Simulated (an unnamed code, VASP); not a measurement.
GaAs in VASP and in the unnamed code

```xyz
2
Lattice="0.0000 2.8331 2.7447 2.8331 0.0000 2.7447 2.8331 2.8331 0.0000" Properties=species:S:1:pos:R:3 pbc="T T T"
Ga    0.0000    0.0000    0.0000
As    1.4165    1.4165    1.3723
```

Change from the starting cell: uniaxial_z strain -3.1%.

Alike in both runs: task single point; functional PBE; k mesh 8 × 8 × 8; occupations fermi-dirac, width 0.02 eV; no spin polarisation.

```csv
,VASP,unnamed code
version,VASP 6.6.1,unnamed code
potentials or method,"VASP PAW PBE potentials, release 64 (Ga_d, As_d)","plane waves, PAW"
plane-wave cutoff (eV),510,420
valence electrons in the cell,28,28
```

```csv
,VASP,unnamed code,unnamed code less VASP
pressure (GPa),5.2,5.3,+0.06
"traceless stress, the component that is largest in VASP (GPa)",1.17,1.17,-0.002
```
